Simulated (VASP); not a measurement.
# La2O3 (P-1) in VASP: single point with PBE

Aim: the single point of La2O3 with PBE.

Everything below comes from runs of VASP 6.6.1. Logs are shortened: lines on timing, memory, paths and dates and some standing lists are left out, and cuts for length are marked.

### Step 1. The cell of the first run

The typed cell holds 5 atoms: a = 3.941 Å, b = 3.941 Å, c = 6.188 Å, α = 90.00°, β = 90.00°, γ = 120.00°.

### Step 2. Single point, PBE

File INCAR:

```
PREC = Accurate
ENCUT = 600
EDIFF = 1E-6
ISMEAR = -1
SIGMA = 0.01
LREAL = F
LASPH = T
NELM = 200
ALGO = Normal
ISIF = 2
LWAVE = F
LCHARG = T
GGA = PE
LELF = T
LVHAR = T
NBANDS = 28
GGA_COMPAT = F
LMAXMIX = 6
```

File KPOINTS:

```
Automatic mesh
0
Gamma
  2 2 2
  0.25 0.25 0.25
```

File POSCAR:

```
La2O3
1.0
    3.9405726846     -0.0000000280      0.0000000000
   -1.9702863181      3.4126360643      0.0000000000
    0.0000000000      0.0000000000      6.1878594200
La O
2 3
Direct
    0.6695052529      0.3306753814      0.7528390974
    0.3304947471      0.6693246186      0.2471609026
    0.6680783981      0.3318326539      0.3535640295
    0.3319216019      0.6681673461      0.6464359705
    0.0000000000      0.0000000000      0.0000000000
```

Potentials or basis: VASP PAW PBE potentials, release 64 (La, O).

Launch:

```bash
cat potpaw_PBE.64/La/POTCAR potpaw_PBE.64/O/POTCAR > POTCAR
mpirun -np 1 vasp_std > vasp.out
```

OUTCAR:

```text
PREC = Accurate
   ENCUT = 600
   EDIFF = 1E-6
   ISMEAR = -1
   LREAL = F
   LASPH = T
   NELM = 200
   ISIF = 2
   GGA = PE

 ion  position               nearest neighbor table
   1  0.670  0.331  0.753-   4 2.35   4 2.35   4 2.40   3 2.47   5 2.73   5 2.75   5 2.75
   2  0.330  0.669  0.247-   3 2.35   3 2.35   3 2.40   4 2.47   5 2.73   5 2.75   5 2.75
   3  0.668  0.332  0.354-   2 2.35   2 2.35   2 2.40   1 2.47
   4  0.332  0.668  0.646-   1 2.35   1 2.35   1 2.40   2 2.47
   5  0.000  0.000  0.000-   1 2.73   2 2.73   2 2.75   1 2.75   1 2.75   2 2.75

  LATTYP: Found a hexagonal cell.
 ALAT       =     3.9405726846
 C/A-ratio  =     1.5702944509

  Lattice vectors:

 A1 = (   3.9405726846,  -0.0000000280,   0.0000000000)
 A2 = (  -1.9702863181,   3.4126360643,   0.0000000000)
 A3 = (   0.0000000000,   0.0000000000,   6.1878594200)

Analysis of symmetry for initial positions (statically):
=====================================================================
 Subroutine PRICEL returns:
 Original cell was already a primitive cell.

 Routine SETGRP: Setting up the symmetry group for a
 hexagonal supercell.

 Subroutine GETGRP returns: Found  2 space group operations
 (whereof  2 operations were pure point group operations)
 out of a pool of 24 trial point group operations.

The static configuration has the point symmetry S_2 .

Analysis of symmetry for dynamics (positions and initial velocities):
=====================================================================
 Subroutine PRICEL returns:
 Original cell was already a primitive cell.

 Routine SETGRP: Setting up the symmetry group for a
 hexagonal supercell.

 Subroutine GETGRP returns: Found  2 space group operations
 (whereof  2 operations were pure point group operations)
 out of a pool of 24 trial point group operations.

The dynamic configuration has the point symmetry S_2 .

 Subroutine INISYM returns: Found  2 space group operations
 (whereof  2 operations are pure point group operations),
 and found     1 'primitive' translations

----------------------------------------------------------------------------------------

                                     Primitive cell

  volume of cell :      83.2127

  direct lattice vectors                    reciprocal lattice vectors
     3.940572685 -0.000000028  0.000000000     0.253770222  0.146514303  0.000000000
    -1.970286318  3.412636064  0.000000000     0.000000002  0.293028611  0.000000000
     0.000000000  0.000000000  6.187859420     0.000000000  0.000000000  0.161606774

  length of vectors
     3.940572685  3.940572685  6.187859420     0.293028611  0.293028611  0.161606774

  position of ions in fractional coordinates (direct lattice)
     0.669505253  0.330675381  0.752839097
     0.330494747  0.669324619  0.247160903
     0.668078398  0.331832654  0.353564029
     0.331921602  0.668167346  0.646435971
     0.000000000  0.000000000  0.000000000

  ion indices of the primitive-cell ions
   primitive index   ion index
                 1           1
                 2           2
                 3           3
                 4           4
                 5           5

----------------------------------------------------------------------------------------

 KPOINTS: Automatic mesh

Automatic generation of k-mesh.
 Grid dimensions read from file:
 generate k-points for:    2    2    2

 Generating k-lattice:

  Cartesian coordinates                     Fractional coordinates (reciprocal lattice)
     0.126885111  0.073257152  0.000000000     0.500000000  0.000000000  0.000000000
     0.000000001  0.146514305  0.000000000     0.000000000  0.500000000  0.000000000
     0.000000000  0.000000000  0.080803387     0.000000000  0.000000000  0.500000000

  Length of vectors
     0.146514305  0.146514305  0.080803387

  Shift w.r.t. Gamma in fractional coordinates (k-lattice)
     0.250000000  0.250000000  0.250000000

 Subroutine IBZKPT returns following result:
 ===========================================

 Found     48 irreducible k-points:

 Following reciprocal coordinates:
            Coordinates               Weight
  0.125000  0.125000  0.125000      2.000000
 -0.125000  0.250000  0.125000      2.000000
 -0.250000  0.125000  0.125000      2.000000
 -0.125000 -0.125000  0.125000      2.000000
  0.125000 -0.250000  0.125000      2.000000
  0.250000 -0.125000  0.125000      2.000000
[... 16 lines left out ...]
 -0.375000 -0.250000  0.125000      2.000000
  0.250000  0.375000  0.125000      2.000000
 [... further k-points ...]
   k-points           NKPTS =     48   k-points in BZ     NKDIM =     48   number of bands    NBANDS=     28
   number of dos      NEDOS =    301   number of ions     NIONS =      5
   total plane-waves  NPLWV =  51200
   dimension x,y,z NGX =    32 NGY =   32 NGZ =   50
   dimension x,y,z NGXF=    64 NGYF=   64 NGZF=  100
   ions per type =               2   3
   NGX,Y,Z   is equivalent  to a cutoff of  13.50, 13.50, 13.43 a.u.
   NGXF,Y,Z  is equivalent  to a cutoff of  27.00, 27.00, 26.87 a.u.
 SYSTEM =  unknown system
   PREC   = accura    normal or accurate (medium, high low for compatibility)
   ISTART =      0    job   : 0-new  1-cont  2-samecut
   ICHARG =      2    charge: 1-file 2-atom 10-const
   ISPIN  =      1    spin polarized calculation?
   LNONCOLLINEAR =      F non collinear calculations
   LSORBIT =      F    spin-orbit coupling
   LASPH  =      T    aspherical Exc in radial PAW
   ENCUT  =  600.0 eV  44.10 Ry    6.64 a.u.   7.87  7.87 12.36*2*pi/ulx,y,z
   NELM   =    200;   NELMIN=  2; NELMDL= -5     # of ELM steps
   EDIFF  = 0.1E-05   stopping-criterion for ELM
   LREAL  =      F    real-space projection
   EDIFFG = 0.1E-04   stopping-criterion for IOM
   NSW    =      0    number of steps for IOM
   IBRION =     -1    ionic relax: 0-MD 1-quasi-New 2-CG
   NFREE  =      0    steps in history (QN), initial steepest desc. (CG)
   ISIF   =      2    stress and relaxation
   ISYM   =      2    0-nonsym 1-usesym 2-fastsym
   POTIM  = 0.5000    time-step for ionic-motion
   TEBEG  =    0.0;   TEEND  =   0.0 temperature during run
   PSTRESS=    0.0 pullay stress
   NELECT =      40.0000    total number of electrons
   NUPDOWN=      -1.0000    fix difference up-down
   EMIN   =  10.00;   EMAX   =-10.00  energy-range for DOS
   EFERMI =   0.00;   METHOD = LEGACY
   ISMEAR =    -1;   SIGMA  =   0.01  broadening in eV -4-tet -1-fermi 0-gaus
   EFERMI_NEDOS =   21; number of points for ismear=-14 and -15
   IALGO  =     38    algorithm
   IMIX   =      4    mixing-type and parameters
     AMIX     =   0.40;   BMIX     =  1.00
     AMIX_MAG =   1.60;   BMIX_MAG =  1.00
  volume/ion in A,a.u.               =      16.64       112.31
  Fermi-wavevector in a.u.,A,eV,Ry     =   1.282424  2.423430 22.376289  1.644611
  Thomas-Fermi vector in A             =   2.414736
   LORBIT       =      0    0 simple, 1 ext, 2 COOP (PROOUT), +10 PAW based schemes
   GGA     = PE    functional components
   LHFCALC =     F    Hartree Fock is set to
   AEXX    =    0.0000 exact exchange contribution
   IVDW    =     0    specifies the selected vdW correction
   LEPSILON=     F    determine dielectric tensor
   LRPA    =     F    only Hartree local field effects (RPA)
 non-spin polarized calculation
  energy-cutoff  :      600.00
  volume of cell :       83.21
 maximum number of plane-waves:      2794
   NGX = 15   NGY = 15   NGZ = 25

 number of electron      39.9999999 magnetization

 Free energy of the ion-electron system (eV)
  ---------------------------------------------------
  ext. energy  EPLUGINS =         0.00000000
  ---------------------------------------------------
  free energy    TOTEN  =       -41.89831564 eV

  energy without entropy =      -41.89831564  energy(sigma->0) =      -41.89831564

 E-fermi :   5.9504     XC(G=0): -10.3882

 val. band max:        5.6991480641   @ k =  -0.3750   0.1250  -0.3750
 cond. band min:       9.7122397521   @ k =  -0.3750  -0.2500   0.1250
 fundamental gap:      4.0130916879
 Fermi energy:         5.9503992154

 k-point     1 :       0.1250    0.1250    0.1250
  band No.  band energies     occupation
      1     -23.9838      2.00000
      2     -23.8216      2.00000
      3     -11.1525      2.00000
      4     -10.5799      2.00000
      5      -9.7596      2.00000
      6      -7.6733      2.00000
[... 20 lines left out ...]
     27      11.1658      0.00000
     28      11.2510      0.00000

 k-point     2 :      -0.1250    0.2500    0.1250
  band No.  band energies     occupation
      1     -23.9856      2.00000
      2     -23.8215      2.00000
      3     -11.1366      2.00000
      4     -10.5418      2.00000
      5      -9.7616      2.00000
      6      -7.7100      2.00000
[... 20 lines left out ...]
     27      11.1692      0.00000
     28      11.2517      0.00000

 k-point     3 :      -0.2500    0.1250    0.1250
  band No.  band energies     occupation
      1     -23.9856      2.00000
      2     -23.8215      2.00000
      3     -11.1368      2.00000
      4     -10.5420      2.00000
      5      -9.7616      2.00000
      6      -7.7096      2.00000
[... 20 lines left out ...]
     27      11.1739      0.00000
     28      11.2551      0.00000

 k-point     4 :      -0.1250   -0.1250    0.1250
  band No.  band energies     occupation
      1     -23.9838      2.00000
      2     -23.8216      2.00000
      3     -11.1526      2.00000
      4     -10.5798      2.00000
      5      -9.7596      2.00000
      6      -7.6732      2.00000
[... 578 lines left out ...]
     27      11.0950      0.00000
     28      11.1597      0.00000

 k-point    23 :      -0.3750   -0.2500    0.1250
  band No.  band energies     occupation
      1     -23.8245      2.00000
      2     -23.8006      2.00000
      3     -11.4436      2.00000
      4     -11.3963      2.00000
      5      -9.8534      2.00000
      6      -7.9194      2.00000
[... 20 lines left out ...]
     27      11.1135      0.00000
     28      11.1741      0.00000

 k-point    24 :       0.2500    0.3750    0.1250
  band No.  band energies     occupation
      1     -23.8246      2.00000
      2     -23.8005      2.00000
      3     -11.4433      2.00000
      4     -11.3964      2.00000
      5      -9.8534      2.00000
      6      -7.9197      2.00000
[... 20 lines left out ...]
     27      11.1106      0.00000
     28      11.1664      0.00000

 [... further k-points ...]

------------------------ aborting loop because EDIFF is reached ----------------------------------------

  FORCE on cell =-STRESS in cart. coord.  units (eV):
  Direction    XX          YY          ZZ          XY          YZ          ZX
  --------------------------------------------------------------------------------------
  -------------------------------------------------------------------------------------
  Total       -0.5690275     -0.2730157     -0.2727471      0.2613326      0.0952247     -0.1705100
  in kB      -10.9560522     -5.2566428     -5.2514708      5.0316961      1.8334555     -3.2829981
  external PRESSURE =      -7.1547220 kB  Pullay stress =       0.0000000 kB

 VOLUME and BASIS-vectors are now :
 -----------------------------------------------------------------------------
  energy-cutoff  :      600.00
  volume of cell :       83.21
      direct lattice vectors                 reciprocal lattice vectors
     3.940572685 -0.000000028  0.000000000     0.253770222  0.146514303  0.000000000
    -1.970286318  3.412636064  0.000000000     0.000000002  0.293028611  0.000000000
     0.000000000  0.000000000  6.187859420     0.000000000  0.000000000  0.161606774

 POSITION                                       TOTAL-FORCE (eV/Angst)
 -----------------------------------------------------------------------------------
      1.98671      1.12847      4.65846        -0.129014      0.072518     -0.015365
     -0.01642      2.28416      1.52940         0.129014     -0.072518      0.015365
      1.97881      1.13242      2.18780        -0.123140      0.071389     -0.001271
     -0.00852      2.28021      4.00005         0.123140     -0.071389      0.001271
      0.00000      0.00000      0.00000         0.000000      0.000000      0.000000
 -----------------------------------------------------------------------------------
    total drift:                                0.000000      0.000000     -0.000000

  FREE ENERGIE OF THE ION-ELECTRON SYSTEM (eV)
  ---------------------------------------------------
  free  energy   TOTEN  =       -41.8983156391 eV

  energy  without entropy=      -41.8983156391  energy(sigma->0) =      -41.89831564
```

It took 2.6 min on 1 thread of Intel Xeon 8481C, shared host; peak memory 0.31 GiB.

Results:

| Item | Value |
| --- | --- |
| Free energy | -41.8983 eV |
| Pressure | -0.7 GPa |
| Largest force | 0.149 eV/Å |
| Band gap on the k mesh | 4.01 eV (least direct gap 4.11 eV) |

Forces on the atoms (eV/Å):
```
La  -0.129  0.073 -0.015
La   0.129 -0.073  0.015
O   -0.123  0.071 -0.001
O    0.123 -0.071  0.001
O    0.000  0.000  0.000
```

Caveat: spin-orbit coupling is left out, which moves the levels of the heavy elements; a shifted mesh leaves out Γ, where band edges can lie. A k mesh can miss the band edges.
